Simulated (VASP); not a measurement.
# Lu (Pm-3m) in VASP: notebook, part 2 of 2

VASP 6.6.1. Earlier steps stand in the parts before.

**4. Single point, r2SCAN (35.84 Å³/atom)**

This run uses another cell than the first one, of 35.84 Å³/atom.

The input, POSCAR:

```
Lu
1.0
    3.2969414258      0.0000000000      0.0000000000
    0.0000000000      3.2969414258      0.0000000000
    0.0000000000      0.0000000000      3.2969414258
Lu
1
Direct
    0.0000000000      0.0000000000      0.0000000000
```

The input, INCAR.step1:

```
SYSTEM = Lu
  PREC = Accurate
  ENCUT = 520
  ISMEAR = -1
  SIGMA = 0.1
  LREAL = .False.
  LASPH = .True.
  NELM = 60
  NBANDS = 18
  GGA = PE
  ALGO = Normal
  EDIFF = 1E-4
  LWAVE = .True.
  LCHARG = .False.
```

The input, INCAR.step2:

```
SYSTEM = Lu
  PREC = Accurate
  ENCUT = 520
  EDIFF = 1E-6
  ISMEAR = -1
  SIGMA = 0.1
  LREAL = .False.
  LASPH = .True.
  NELM = 60
  ALGO = Normal
  ISIF = 2
  LWAVE = .False.
  LCHARG = .True.
  METAGGA = R2SCAN
  LMIXTAU = .True.
  LELF = .True.
  LVHAR = .True.
  NBANDS = 18
  ISTART = 1
```

The input, KPOINTS:

```
Automatic mesh
0
Gamma
  11 11 11
  0 0 0
```

Potentials or basis: VASP PAW PBE potentials, release 64 (Lu).

On the command line:

```bash
$ cat potpaw_PBE.64/Lu/POTCAR > POTCAR
$ cp INCAR.step1 INCAR
$ mpirun -np 1 vasp_std > vasp.out
$ cp INCAR.step2 INCAR
$ mpirun -np 1 vasp_std > vasp.out
```

OUTCAR:

```text
SYSTEM = Lu
   PREC = Accurate
   ENCUT = 520
   EDIFF = 1E-6
   ISMEAR = -1
   LREAL = .False.
   LASPH = .True.
   NELM = 60
   ISIF = 2
   METAGGA = R2SCAN
   ISTART = 1

 ion  position               nearest neighbor table
   1  0.000  0.000  0.000-

  LATTYP: Found a simple cubic cell.
 ALAT       =     3.2969414258

  Lattice vectors:

 A1 = (   3.2969414258,   0.0000000000,   0.0000000000)
 A2 = (   0.0000000000,   3.2969414258,   0.0000000000)
 A3 = (   0.0000000000,   0.0000000000,   3.2969414258)

Analysis of symmetry for initial positions (statically):
=====================================================================
 Subroutine PRICEL returns:
 Original cell was already a primitive cell.

 Routine SETGRP: Setting up the symmetry group for a
 simple cubic supercell.

 Subroutine GETGRP returns: Found 48 space group operations
 (whereof 48 operations were pure point group operations)
 out of a pool of 48 trial point group operations.

The static configuration has the point symmetry O_h .

Analysis of symmetry for dynamics (positions and initial velocities):
=====================================================================
 Subroutine PRICEL returns:
 Original cell was already a primitive cell.

 Routine SETGRP: Setting up the symmetry group for a
 simple cubic supercell.

 Subroutine GETGRP returns: Found 48 space group operations
 (whereof 48 operations were pure point group operations)
 out of a pool of 48 trial point group operations.

The dynamic configuration has the point symmetry O_h .

 Subroutine INISYM returns: Found 48 space group operations
 (whereof 48 operations are pure point group operations),
 and found     1 'primitive' translations

----------------------------------------------------------------------------------------

                                     Primitive cell

  volume of cell :      35.8372

  direct lattice vectors                    reciprocal lattice vectors
     3.296941426  0.000000000  0.000000000     0.303311424  0.000000000  0.000000000
     0.000000000  3.296941426  0.000000000     0.000000000  0.303311424  0.000000000
     0.000000000  0.000000000  3.296941426     0.000000000  0.000000000  0.303311424

  length of vectors
     3.296941426  3.296941426  3.296941426     0.303311424  0.303311424  0.303311424

  position of ions in fractional coordinates (direct lattice)
     0.000000000  0.000000000  0.000000000

  ion indices of the primitive-cell ions
   primitive index   ion index
                 1           1

----------------------------------------------------------------------------------------

 KPOINTS: Automatic mesh

Automatic generation of k-mesh.
 Grid dimensions read from file:
 generate k-points for:   11   11   11

 Generating k-lattice:

  Cartesian coordinates                     Fractional coordinates (reciprocal lattice)
     0.027573766  0.000000000  0.000000000     0.090909091  0.000000000  0.000000000
     0.000000000  0.027573766  0.000000000     0.000000000  0.090909091  0.000000000
     0.000000000  0.000000000  0.027573766     0.000000000  0.000000000  0.090909091

  Length of vectors
     0.027573766  0.027573766  0.027573766

  Shift w.r.t. Gamma in fractional coordinates (k-lattice)
     0.000000000  0.000000000  0.000000000

 Subroutine IBZKPT returns following result:
 ===========================================

 Found     56 irreducible k-points:

 Following reciprocal coordinates:
            Coordinates               Weight
  0.000000  0.000000  0.000000      1.000000
  0.090909  0.000000  0.000000      6.000000
  0.181818  0.000000  0.000000      6.000000
  0.272727  0.000000  0.000000      6.000000
  0.363636  0.000000  0.000000      6.000000
  0.454545  0.000000  0.000000      6.000000
[... 16 lines left out ...]
  0.181818  0.090909  0.090909     24.000000
  0.272727  0.090909  0.090909     24.000000
 [... further k-points ...]
   k-points           NKPTS =     56   k-points in BZ     NKDIM =     56   number of bands    NBANDS=     18
   number of dos      NEDOS =    301   number of ions     NIONS =      1
   total plane-waves  NPLWV =  21952
   dimension x,y,z NGX =    28 NGY =   28 NGZ =   28
   dimension x,y,z NGXF=    56 NGYF=   56 NGZF=   56
   ions per type =               1
   NGX,Y,Z   is equivalent  to a cutoff of  14.12, 14.12, 14.12 a.u.
   NGXF,Y,Z  is equivalent  to a cutoff of  28.24, 28.24, 28.24 a.u.
 SYSTEM =  Lu
   PREC   = accura    normal or accurate (medium, high low for compatibility)
   ISTART =      1    job   : 0-new  1-cont  2-samecut
   ICHARG =      0    charge: 1-file 2-atom 10-const
   ISPIN  =      1    spin polarized calculation?
   LNONCOLLINEAR =      F non collinear calculations
   LSORBIT =      F    spin-orbit coupling
   LASPH  =      T    aspherical Exc in radial PAW
   ENCUT  =  520.0 eV  38.22 Ry    6.18 a.u.   6.13  6.13  6.13*2*pi/ulx,y,z
   NELM   =     60;   NELMIN=  2; NELMDL=  0     # of ELM steps
   EDIFF  = 0.1E-05   stopping-criterion for ELM
   LREAL  =      F    real-space projection
   EDIFFG = 0.1E-04   stopping-criterion for IOM
   NSW    =      0    number of steps for IOM
   IBRION =     -1    ionic relax: 0-MD 1-quasi-New 2-CG
   NFREE  =      0    steps in history (QN), initial steepest desc. (CG)
   ISIF   =      2    stress and relaxation
   ISYM   =      2    0-nonsym 1-usesym 2-fastsym
   POTIM  = 0.5000    time-step for ionic-motion
   TEBEG  =    0.0;   TEEND  =   0.0 temperature during run
   PSTRESS=    0.0 pullay stress
   NELECT =      25.0000    total number of electrons
   NUPDOWN=      -1.0000    fix difference up-down
   EMIN   =  10.00;   EMAX   =-10.00  energy-range for DOS
   EFERMI =   0.00;   METHOD = LEGACY
   ISMEAR =    -1;   SIGMA  =   0.10  broadening in eV -4-tet -1-fermi 0-gaus
   EFERMI_NEDOS =   21; number of points for ismear=-14 and -15
   IALGO  =     38    algorithm
   IMIX   =      4    mixing-type and parameters
     AMIX     =   0.40;   BMIX     =  1.00
     AMIX_MAG =   1.60;   BMIX_MAG =  1.00
  volume/ion in A,a.u.               =      35.84       241.84
  Fermi-wavevector in a.u.,A,eV,Ry     =   1.451923  2.743737 28.682177  2.108081
  Thomas-Fermi vector in A             =   2.569364
   LORBIT       =      0    0 simple, 1 ext, 2 COOP (PROOUT), +10 PAW based schemes
   METAGGA = R2SCAN    functional components
   LHFCALC =     F    Hartree Fock is set to
   AEXX    =    0.0000 exact exchange contribution
   IVDW    =     0    specifies the selected vdW correction
   LEPSILON=     F    determine dielectric tensor
   LRPA    =     F    only Hartree local field effects (RPA)
 non-spin polarized calculation
  energy-cutoff  :      520.00
  volume of cell :       35.84
 maximum number of plane-waves:       979
 NGX is ok and might be reduce to    28

 number of electron      24.9999989 magnetization

 Free energy of the ion-electron system (eV)
  ---------------------------------------------------
  ext. energy  EPLUGINS =         0.00000000
  ---------------------------------------------------
  free energy    TOTEN  =       -37.12355270 eV

  energy without entropy =      -37.06231956  energy(sigma->0) =      -37.09293613

 E-fermi :   1.4607     XC(G=0): -10.5360

 val. band max:        1.4521854088   @ k =   0.0909   0.0909   0.0909
 cond. band min:       1.4927618413   @ k =   0.1818   0.0909   0.0000
 fundamental gap:      0.0405764325
 Fermi energy:         1.4606749080

 k-point     1 :       0.0000    0.0000    0.0000
  band No.  band energies     occupation
      1     -57.2747      2.00000
      2     -27.0675      2.00000
      3     -27.0675      2.00000
      4     -27.0675      2.00000
      5      -4.4504      2.00000
      6      -4.4504      2.00000
[... 10 lines left out ...]
     17       7.2447      0.00000
     18      11.8194      0.00000

 k-point     2 :       0.0909    0.0000    0.0000
  band No.  band energies     occupation
      1     -57.2732      2.00000
      2     -27.1009      2.00000
      3     -27.0647      2.00000
      4     -27.0647      2.00000
      5      -4.4527      2.00000
      6      -4.4486      2.00000
[... 10 lines left out ...]
     17       7.2647      0.00000
     18      10.9345      0.00000
[... 442 lines left out ...]
 k-point    24 :       0.2727    0.0909    0.0909
  band No.  band energies     occupation
      1     -57.2608      2.00000
      2     -27.2965      2.00000
      3     -27.0785      2.00000
      4     -27.0756      2.00000
      5      -4.4669      2.00000
      6      -4.4620      2.00000
[... 10 lines left out ...]
     17       6.8299      0.00000
     18       9.3397      0.00000

 [... further k-points ...]

------------------------ aborting loop because EDIFF is reached ----------------------------------------

  FORCE on cell =-STRESS in cart. coord.  units (eV):
  Direction    XX          YY          ZZ          XY          YZ          ZX
  --------------------------------------------------------------------------------------
  -------------------------------------------------------------------------------------
  Total       -0.6295083     -0.6295083     -0.6295083     -0.0000000     -0.0000000      0.0000000
  in kB      -28.1435166    -28.1435166    -28.1435166     -0.0000000     -0.0000000      0.0000000
  external PRESSURE =     -28.1435166 kB  Pullay stress =       0.0000000 kB

 VOLUME and BASIS-vectors are now :
 -----------------------------------------------------------------------------
  energy-cutoff  :      520.00
  volume of cell :       35.84
      direct lattice vectors                 reciprocal lattice vectors
     3.296941426  0.000000000  0.000000000     0.303311424  0.000000000  0.000000000
     0.000000000  3.296941426  0.000000000     0.000000000  0.303311424  0.000000000
     0.000000000  0.000000000  3.296941426     0.000000000  0.000000000  0.303311424

 POSITION                                       TOTAL-FORCE (eV/Angst)
 -----------------------------------------------------------------------------------
      0.00000      0.00000      0.00000         0.000000      0.000000      0.000000
 -----------------------------------------------------------------------------------
    total drift:                               -0.000000      0.000000     -0.000000

  FREE ENERGIE OF THE ION-ELECTRON SYSTEM (eV)
  ---------------------------------------------------
  free  energy   TOTEN  =       -37.1235527028 eV

  energy  without entropy=      -37.0623195585  energy(sigma->0) =      -37.09293613
```

Wall time 5.2 min (1 thread of Intel Xeon 8259CL, shared host); peak memory 0.2 GiB.

What came out:

```
Free energy            : -37.1236 eV
Pressure               : -2.8 GPa
Band gap on the k mesh : zero (an odd number of electrons rules out a gap without spin polarisation)
```

Caveat: the PAW data sets were made with another functional, which shifts forces and pressure a little; spin-orbit coupling is left out, which moves the levels of the heavy elements.

**5. Single point, r2SCAN**

This run uses another cell than the first one, of 32.00 Å³/atom.

The input, POSCAR:

```
Lu
1.0
    3.1747185082      0.0000000000      0.0000000000
    0.0000000000      3.1747185082      0.0000000000
    0.0000000000      0.0000000000      3.1747185082
Lu
1
Direct
    0.0000000000      0.0000000000      0.0000000000
```

The input, INCAR.step1:

```
ALGO     = Normal         # electronic algorithm
EDIFF    = 1E-4           # SCF threshold, eV
ENCUT    = 520            # plane-wave cutoff, eV
GGA      = PE             # functional
ISMEAR   = -1             # smearing method
LASPH    = True           # aspherical terms in the spheres
LCHARG   = False          # write CHGCAR
LREAL    = False          # projectors in reciprocal space
LWAVE    = True           # write WAVECAR
NBANDS   = 18             # bands
NELM     = 80             # most SCF steps
PREC     = Accurate       # precision mode
SIGMA    = 0.1            # smearing width, eV
```

The input, INCAR.step2:

```
ALGO     = Normal         # electronic algorithm
EDIFF    = 1E-6           # SCF threshold, eV
ENCUT    = 520            # plane-wave cutoff, eV
ISIF     = 2              # what is computed and relaxed
ISMEAR   = -1             # smearing method
ISTART   = 1            
LASPH    = True           # aspherical terms in the spheres
LCHARG   = False          # write CHGCAR
LMIXTAU  = True         
LREAL    = False          # projectors in reciprocal space
LWAVE    = False          # write WAVECAR
METAGGA  = R2SCAN         # meta-GGA
NBANDS   = 18             # bands
NELM     = 80             # most SCF steps
PREC     = Accurate       # precision mode
SIGMA    = 0.1            # smearing width, eV
```

The input, KPOINTS:

```
k-points
0
Gamma
  16 16 16
```

On the command line:

```bash
$ cat potpaw_PBE.64/Lu/POTCAR > POTCAR
$ cp INCAR.step1 INCAR
$ mpirun -np 1 vasp_std > vasp.out
$ cp INCAR.step2 INCAR
$ mpirun -np 1 vasp_std > vasp.out
```

It took 5.5 min on 1 thread of Intel Xeon 8259CL, shared host; peak memory 0.23 GiB.

The run converged. Its results:

| Property | Result |
| --- | --- |
| Free energy | -37.1519 eV |
| Pressure | 0.1 GPa |
| Band gap on the k mesh | zero (an odd number of electrons rules out a gap without spin polarisation) |

Levels at points of the mesh, in eV from the Fermi level:
```csv
k point,band 10,band 11,band 12,band 13,band 14,band 15
"(0.00, 0.00, 0.00)",-5.70,-5.70,-5.66,-0.38,-0.38,6.42
"(0.50, 0.00, 0.00)",-5.65,-5.65,-2.74,-0.68,0.48,3.47
"(0.50, 0.50, 0.00)",-5.65,-5.64,-2.04,0.00,3.39,3.39
"(0.50, 0.50, 0.50)",-5.66,-5.66,-0.50,-0.50,-0.50,6.29
```

Caveat: the PAW data sets were made with another functional, which shifts forces and pressure a little; spin-orbit coupling is left out, which moves the levels of the heavy elements.

**6. Relaxation of cell and atoms, r2SCAN**

This run uses another cell than the first one, of 31.86 Å³/atom.

The input, POSCAR:

```
Lu
1.0
    3.1700357483      0.0000000000      0.0000000000
    0.0000000000      3.1700357483      0.0000000000
    0.0000000000      0.0000000000      3.1700357483
Lu
1
Direct
    0.0000000000      0.0000000000      0.0000000000
```

The input, INCAR.step1:

```
PREC = Accurate
ENCUT = 600
ISMEAR = -1
SIGMA = 0.1
LREAL = False
LASPH = True
NELM = 60
GGA = PE
ALGO = Normal
EDIFF = 1E-4
LWAVE = True
LCHARG = False
```

The input, INCAR.step2:

```
PREC = Accurate
ENCUT = 600
EDIFF = 1E-6
ISMEAR = -1
SIGMA = 0.1
LREAL = False
LASPH = True
NELM = 60
ALGO = Normal
ISIF = 3
LWAVE = False
LCHARG = False
METAGGA = R2SCAN
LMIXTAU = True
IBRION = 2
NSW = 80
EDIFFG = -0.01
ISTART = 1
```

The input, KPOINTS:

```
regular mesh
0
Gamma
  10 10 10
```

Potentials or basis: VASP PAW PBE potentials, release 64 (Lu).

On the command line:

```bash
$ cat potpaw_PBE.64/Lu/POTCAR > POTCAR
$ cp INCAR.step1 INCAR
$ mpirun -np 1 vasp_std > vasp.out
$ cp INCAR.step2 INCAR
$ mpirun -np 1 vasp_std > vasp.out
```

Run time: 16 min. Hardware: 1 thread of Intel Xeon 8259CL, shared host; peak memory 0.2 GiB.

Results (log left out):

```yaml
Free_energy: -37.1539 eV
Relaxed_volume: 32.22 Å³/atom
Relaxed_cell: a = 3.182 Å, b = 3.182 Å, c = 3.182 Å, α = 90.00°, β = 90.00°, γ = 90.00°
Space_group_after_relaxing_to_0.1_Å: Pm-3m (No. 221)
Energy_gained_by_relaxing: 0.6 meV/atom
Ionic_steps: 4
Pressure_after_relaxing: 0.0 GPa
Band_gap_on_the_k_mesh: zero (an odd number of electrons rules out a gap without spin polarisation)
```

The path:
```csv
step,energy change (eV),largest force (eV/Å),pressure (GPa),volume (Å³)
1,0.0000,0.0000,0.30,31.86
2,-0.0005,0.0000,0.09,32.13
3,-0.0005,0.0000,0.08,32.16
4,-0.0006,0.0000,0.03,32.22
```

Final structure:
```
Lu
1.0
     3.18204    0.00000    0.00000
     0.00000    3.18204    0.00000
     0.00000    0.00000    3.18204
Lu
1
Direct
  0.00000 0.00000 0.00000
```

Levels at points of the mesh, in eV from the Fermi level:
```
           k point  band 9  band 10  band 11  band 12  band 13  band 14  band 15  band 16
(0.00, 0.00, 0.00)   -5.71    -5.71    -5.71    -5.67    -0.36    -0.36     6.38     6.38
(0.50, 0.00, 0.00)   -5.69    -5.66    -5.66    -2.73    -0.68     0.49     3.46     3.46
(0.50, 0.50, 0.00)   -5.71    -5.66    -5.65    -2.01     0.00     3.36     3.36     4.12
(0.50, 0.50, 0.50)   -5.67    -5.67    -5.67    -0.48    -0.48    -0.48     6.29     8.13
```

Caveat: the PAW data sets were made with another functional, which shifts forces and pressure a little; spin-orbit coupling is left out, which moves the levels of the heavy elements.

**7. Overview**

| task | cell | k mesh | cutoff (eV) | gap on the mesh (eV) | pressure (GPa) |
| --- | --- | --- | --- | --- | --- |
| single point | a = 3.216 Å, 1 atom | 11 × 11 × 11 | 520 | none | -1.0 |
| single point | a = 3.257 Å, 1 atom | 11 × 11 × 11 | 520 | none | -1.8 |
| single point | a = 3.297 Å, 1 atom | 11 × 11 × 11 | 520 | none | -2.8 |
| single point | a = 3.175 Å, 1 atom | 16 × 16 × 16 | 520 | none | 0.1 |
| relaxation of cell and atoms | relaxed from a = 3.170 Å, 1 atom | 10 × 10 × 10 | 600 | none | 0.0 |

Alike in all rows: level r2SCAN; potentials or basis VASP PAW PBE potentials, release 64 (Lu); no spin polarisation; smearing fermi-dirac 0.1 eV.

Caveats: the PAW data sets were made with another functional, which shifts forces and pressure a little; spin-orbit coupling is left out, which moves the levels of the heavy elements.

Absolute energies hang on the potentials; compare differences alone.

The gap in the log of VASP goes by the Fermi energy; the results here count the filled bands.